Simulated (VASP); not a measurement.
# CuI: single point with r2SCAN+D3(BJ)

The system is CuI.

```
Cu I
1.0
     0.00000    3.03150    3.03150
     3.03150    0.00000    3.03150
     3.03150    3.03150    0.00000
Cu I
1 1
Cartesian
  4.5472 4.5472 4.5472
  0.0000 0.0000 0.0000
```

* Program: VASP 6.6.1
* Task: single point
* Functional: r2SCAN
* Dispersion: D3(BJ)
* Potentials or basis: VASP PAW PBE potentials, release 64 (Cu, I)
* Cutoff: 660 eV
* k mesh: 10 × 10 × 10
* Occupations: gaussian, width 0.05 eV
* Spin: no spin polarisation

```
Pressure                   : -1.8 GPa
Band gap on the k mesh     : 1.61 eV
Dispersion energy per atom : -0.164 eV
```

Levels at points of the mesh, in eV from the valence-band top:
| k point | band 7 | band 8 | band 9 | band 10 | band 11 | band 12 |
| --- | --- | --- | --- | --- | --- | --- |
| (0.00, 0.00, 0.00) | 0.00 | 0.00 | 0.00 | 1.61 | 5.24 | 5.24 |
| (0.50, 0.00, 0.00) | -1.77 | -0.71 | -0.71 | 2.55 | 5.75 | 5.75 |
| (0.50, 0.50, 0.00) | -1.74 | -1.50 | -1.50 | 2.94 | 3.18 | 9.79 |

It took 6 min on 1 thread of Intel Xeon 8259CL, with other jobs on the host, peak memory 0.26 GiB.

Caveat: the PAW data sets were made with another functional, which shifts forces and pressure a little; spin-orbit coupling is left out, which moves the levels of the heavy elements. r2SCAN opens gaps a little over a GGA but as a rule still falls short of measured ones.
